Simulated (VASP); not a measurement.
# GaP (F-43m) in VASP: single point with PBE

Aim: the single point of GaP with PBE.

Everything below comes from runs of VASP 6.6.1. Logs are shortened: lines on timing, memory, paths and dates and some standing lists are left out, and cuts for length are marked.

### 1 The cell of the first run

The structure is cubic, space group F-43m (No. 216). The conventional cell has a = 5.451 Å, b = 5.451 Å, c = 5.451 Å, α = 90.00°, β = 90.00°, γ = 90.00°. Ga (site symmetry -43m) has 4 P at 2.36 Å within 3.1 Å. P (site symmetry -43m) has 4 Ga at 2.36 Å within 3.1 Å.

### 2 Single point, PBE

The input, INCAR:

```
ALGO = Normal
EDIFF = 1E-6
ENCUT = 500
GGA = PE
GGA_COMPAT = False
ISIF = 2
ISMEAR = 0
LASPH = True
LCHARG = False
LREAL = False
LWAVE = False
NBANDS = 16
NELM = 120
PREC = Accurate
SIGMA = 0.01
```

The input, KPOINTS:

```
k-points
0
Gamma
  6 6 6
```

The input, POSCAR:

```
GaP
1.0
    3.8540860000      0.0000000000      0.0000000000
    1.9270430000      3.3377363844      0.0000000000
    1.9270430000      1.1125787948      3.1468480416
Ga P
1 1
Direct
    0.0000000000      0.0000000000      0.0000000000
    0.2500000000      0.2500000000      0.2500000000
```

Potentials or basis: VASP PAW PBE potentials, release 64 (Ga_d, P).

Run with:

```console
> cat potpaw_PBE.64/Ga_d/POTCAR potpaw_PBE.64/P/POTCAR > POTCAR
> mpirun -np 1 vasp_std > vasp.out
```

OUTCAR:

```text
EDIFF = 1E-6
   ENCUT = 500
   GGA = PE
   ISIF = 2
   ISMEAR = 0
   LASPH = True
   LREAL = False
   NELM = 120
   PREC = Accurate

 ion  position               nearest neighbor table
   1  0.000  0.000  0.000-   2 2.36   2 2.36   2 2.36   2 2.36
   2  0.250  0.250  0.250-   1 2.36   1 2.36   1 2.36   1 2.36

  LATTYP: Found a face centered cubic cell.
 ALAT       =     5.4505006918

  Lattice vectors:

 A1 = (   3.8540860000,   0.0000000000,   0.0000000000)
 A2 = (   1.9270430000,   3.3377363844,   0.0000000000)
 A3 = (   1.9270430000,   1.1125787948,   3.1468480416)

Analysis of symmetry for initial positions (statically):
=====================================================================
 Subroutine PRICEL returns:
 Original cell was already a primitive cell.

 Routine SETGRP: Setting up the symmetry group for a
 face centered cubic supercell.

 Subroutine GETGRP returns: Found 24 space group operations
 (whereof 24 operations were pure point group operations)
 out of a pool of 48 trial point group operations.

The static configuration has the point symmetry T_d .

Analysis of symmetry for dynamics (positions and initial velocities):
=====================================================================
 Subroutine PRICEL returns:
 Original cell was already a primitive cell.

 Routine SETGRP: Setting up the symmetry group for a
 face centered cubic supercell.

 Subroutine GETGRP returns: Found 24 space group operations
 (whereof 24 operations were pure point group operations)
 out of a pool of 48 trial point group operations.

The dynamic configuration has the point symmetry T_d .

 Subroutine INISYM returns: Found 24 space group operations
 (whereof 24 operations are pure point group operations),
 and found     1 'primitive' translations

----------------------------------------------------------------------------------------

                                     Primitive cell

  volume of cell :      40.4808

  direct lattice vectors                    reciprocal lattice vectors
     3.854086000  0.000000000  0.000000000     0.259464890 -0.149802124 -0.105926098
     1.927043000  3.337736384  0.000000000     0.000000000  0.299604248 -0.105926098
     1.927043000  1.112578795  3.146848042     0.000000000  0.000000000  0.317778293

  length of vectors
     3.854086000  3.854086000  3.854086000     0.317778293  0.317778293  0.317778293

  position of ions in fractional coordinates (direct lattice)
     0.000000000  0.000000000  0.000000000
     0.250000000  0.250000000  0.250000000

  ion indices of the primitive-cell ions
   primitive index   ion index
                 1           1
                 2           2

----------------------------------------------------------------------------------------

 KPOINTS: k-points

Automatic generation of k-mesh.
 Grid dimensions read from file:
 generate k-points for:    6    6    6

 Generating k-lattice:

  Cartesian coordinates                     Fractional coordinates (reciprocal lattice)
     0.043244148 -0.024967021 -0.017654350     0.166666667  0.000000000  0.000000000
     0.000000000  0.049934041 -0.017654350     0.000000000  0.166666667  0.000000000
     0.000000000  0.000000000  0.052963049     0.000000000  0.000000000  0.166666667

  Length of vectors
     0.052963049  0.052963049  0.052963049

  Shift w.r.t. Gamma in fractional coordinates (k-lattice)
     0.000000000  0.000000000  0.000000000

 Subroutine IBZKPT returns following result:
 ===========================================

 Found     16 irreducible k-points:

 Following reciprocal coordinates:
            Coordinates               Weight
  0.000000  0.000000  0.000000      1.000000
  0.166667 -0.000000 -0.000000      8.000000
  0.333333  0.000000 -0.000000      8.000000
  0.500000  0.000000 -0.000000      4.000000
  0.166667  0.166667 -0.000000      6.000000
  0.333333  0.166667 -0.000000     24.000000
[... 8 lines left out ...]
 -0.333333  0.333333  0.166667     24.000000
 -0.333333  0.500000  0.166667     12.000000
   k-points           NKPTS =     16   k-points in BZ     NKDIM =     16   number of bands    NBANDS=     16
   number of dos      NEDOS =    301   number of ions     NIONS =      2
   total plane-waves  NPLWV =  21952
   dimension x,y,z NGX =    28 NGY =   28 NGZ =   28
   dimension x,y,z NGXF=    56 NGYF=   56 NGZF=   56
   ions per type =               1   1
   NGX,Y,Z   is equivalent  to a cutoff of  12.08, 12.08, 12.08 a.u.
   NGXF,Y,Z  is equivalent  to a cutoff of  24.16, 24.16, 24.16 a.u.
 SYSTEM =  unknown system
   PREC   = accura    normal or accurate (medium, high low for compatibility)
   ISTART =      0    job   : 0-new  1-cont  2-samecut
   ICHARG =      2    charge: 1-file 2-atom 10-const
   ISPIN  =      1    spin polarized calculation?
   LNONCOLLINEAR =      F non collinear calculations
   LSORBIT =      F    spin-orbit coupling
   LASPH  =      T    aspherical Exc in radial PAW
   ENCUT  =  500.0 eV  36.75 Ry    6.06 a.u.   7.03  7.03  7.03*2*pi/ulx,y,z
   NELM   =    120;   NELMIN=  2; NELMDL= -5     # of ELM steps
   EDIFF  = 0.1E-05   stopping-criterion for ELM
   LREAL  =      F    real-space projection
   EDIFFG = 0.1E-04   stopping-criterion for IOM
   NSW    =      0    number of steps for IOM
   IBRION =     -1    ionic relax: 0-MD 1-quasi-New 2-CG
   NFREE  =      0    steps in history (QN), initial steepest desc. (CG)
   ISIF   =      2    stress and relaxation
   ISYM   =      2    0-nonsym 1-usesym 2-fastsym
   POTIM  = 0.5000    time-step for ionic-motion
   TEBEG  =    0.0;   TEEND  =   0.0 temperature during run
   PSTRESS=    0.0 pullay stress
   NELECT =      18.0000    total number of electrons
   NUPDOWN=      -1.0000    fix difference up-down
   EMIN   =  10.00;   EMAX   =-10.00  energy-range for DOS
   EFERMI =   0.00;   METHOD = LEGACY
   ISMEAR =     0;   SIGMA  =   0.01  broadening in eV -4-tet -1-fermi 0-gaus
   EFERMI_NEDOS =   21; number of points for ismear=-14 and -15
   IALGO  =     38    algorithm
   IMIX   =      4    mixing-type and parameters
     AMIX     =   0.40;   BMIX     =  1.00
     AMIX_MAG =   1.60;   BMIX_MAG =  1.00
  volume/ion in A,a.u.               =      20.24       136.59
  Fermi-wavevector in a.u.,A,eV,Ry     =   1.249537  2.361283 21.243371  1.561344
  Thomas-Fermi vector in A             =   2.383573
   LORBIT       =      0    0 simple, 1 ext, 2 COOP (PROOUT), +10 PAW based schemes
   GGA     = PE    functional components
   LHFCALC =     F    Hartree Fock is set to
   AEXX    =    0.0000 exact exchange contribution
   IVDW    =     0    specifies the selected vdW correction
   LEPSILON=     F    determine dielectric tensor
   LRPA    =     F    only Hartree local field effects (RPA)
 non-spin polarized calculation
 Gauss-broadening in eV      SIGMA  =   0.01
  energy-cutoff  :      500.00
  volume of cell :       40.48
 maximum number of plane-waves:      1056
   NGX = 13   NGY = 13   NGZ = 13

 number of electron      18.0000016 magnetization

 Free energy of the ion-electron system (eV)
  ---------------------------------------------------
  ext. energy  EPLUGINS =         0.00000000
  ---------------------------------------------------
  free energy    TOTEN  =        -9.10227181 eV

  energy without entropy =       -9.10227181  energy(sigma->0) =       -9.10227181

 E-fermi :   4.7666     XC(G=0):  -9.8301

 val. band max:        4.6587725176   @ k =   0.0000   0.0000   0.0000
 cond. band min:       6.3097547415   @ k =   0.5000   0.5000  -0.0000
 fundamental gap:      1.6509822240
 Fermi energy:         4.7665670179

 k-point     1 :       0.0000    0.0000    0.0000
  band No.  band energies     occupation
      1      -9.8992      2.00000
      2      -9.8992      2.00000
      3      -9.8992      2.00000
      4      -9.7997      2.00000
      5      -9.7997      2.00000
      6      -7.8342      2.00000
[... 8 lines left out ...]
     15      14.4429      0.00000
     16      14.4429      0.00000

 k-point     2 :       0.1667   -0.0000   -0.0000
  band No.  band energies     occupation
      1      -9.9220      2.00000
      2      -9.8914      2.00000
      3      -9.8914      2.00000
      4      -9.7996      2.00000
      5      -9.7996      2.00000
      6      -7.4781      2.00000
[... 8 lines left out ...]
     15      13.6239      0.00000
     16      14.7136      0.00000

 k-point     3 :       0.3333    0.0000   -0.0000
  band No.  band energies     occupation
      1      -9.9623      2.00000
      2      -9.8788      2.00000
      3      -9.8788      2.00000
      4      -9.7961      2.00000
      5      -9.7961      2.00000
      6      -6.5308      2.00000
[... 8 lines left out ...]
     15      14.3034      0.00000
     16      14.3582      0.00000

 k-point     4 :       0.5000    0.0000   -0.0000
  band No.  band energies     occupation
      1      -9.9805      2.00000
      2      -9.8745      2.00000
      3      -9.8745      2.00000
      4      -9.7923      2.00000
      5      -9.7923      2.00000
      6      -5.7675      2.00000
[... 8 lines left out ...]
     15      16.3436      0.00000
     16      16.3436      0.00000
[... 172 lines left out ...]
 k-point    14 :       0.5000    0.3333    0.1667
  band No.  band energies     occupation
      1      -9.9857      2.00000
      2      -9.8649      2.00000
      3      -9.8538      2.00000
      4      -9.8138      2.00000
      5      -9.7888      2.00000
      6      -5.7549      2.00000
[... 8 lines left out ...]
     15      16.4780      0.00000
     16      17.9279      0.00000

 k-point    15 :      -0.3333    0.3333    0.1667
  band No.  band energies     occupation
      1      -9.9918      2.00000
      2      -9.8648      2.00000
      3      -9.8471      2.00000
      4      -9.8104      2.00000
      5      -9.7920      2.00000
      6      -5.1027      2.00000
[... 8 lines left out ...]
     15      17.1315      0.00000
     16      17.4370      0.00000

 k-point    16 :      -0.3333    0.5000    0.1667
  band No.  band energies     occupation
      1     -10.0027      2.00000
      2      -9.8535      2.00000
      3      -9.8391      2.00000
      4      -9.8202      2.00000
      5      -9.7865      2.00000
      6      -4.7986      2.00000
[... 8 lines left out ...]
     15      16.5627      0.00000
     16      18.2634      0.00000

------------------------ aborting loop because EDIFF is reached ----------------------------------------

  FORCE on cell =-STRESS in cart. coord.  units (eV):
  Direction    XX          YY          ZZ          XY          YZ          ZX
  --------------------------------------------------------------------------------------
  -------------------------------------------------------------------------------------
  Total        0.6165459      0.6165459      0.6165459      0.0000000     -0.0000000      0.0000000
  in kB       24.4020767     24.4020767     24.4020767      0.0000000     -0.0000000      0.0000000
  external PRESSURE =      24.4020767 kB  Pullay stress =       0.0000000 kB

 VOLUME and BASIS-vectors are now :
 -----------------------------------------------------------------------------
  energy-cutoff  :      500.00
  volume of cell :       40.48
      direct lattice vectors                 reciprocal lattice vectors
     3.854086000  0.000000000  0.000000000     0.259464890 -0.149802124 -0.105926098
     1.927043000  3.337736384  0.000000000     0.000000000  0.299604248 -0.105926098
     1.927043000  1.112578795  3.146848042     0.000000000  0.000000000  0.317778293

 POSITION                                       TOTAL-FORCE (eV/Angst)
 -----------------------------------------------------------------------------------
      0.00000      0.00000      0.00000         0.000000     -0.000000     -0.000000
      1.92704      1.11258      0.78671        -0.000000      0.000000      0.000000
 -----------------------------------------------------------------------------------
    total drift:                                0.000001      0.000001      0.000001

  FREE ENERGIE OF THE ION-ELECTRON SYSTEM (eV)
  ---------------------------------------------------
  free  energy   TOTEN  =        -9.1022718081 eV

  energy  without entropy=       -9.1022718081  energy(sigma->0) =       -9.10227181
```

It took 14 s on 1 thread of Intel Xeon (Emerald Rapids), shared host; peak memory 0.15 GiB.

What came out:

| Item | Value |
| --- | --- |
| Free energy | -9.1023 eV |
| Pressure | 2.4 GPa |
| Band gap on the k mesh | 1.65 eV (least direct gap 1.82 eV) |

A k mesh can miss the band edges. Expect the measured gap to be larger: semilocal functionals such as PBE lack the derivative discontinuity.
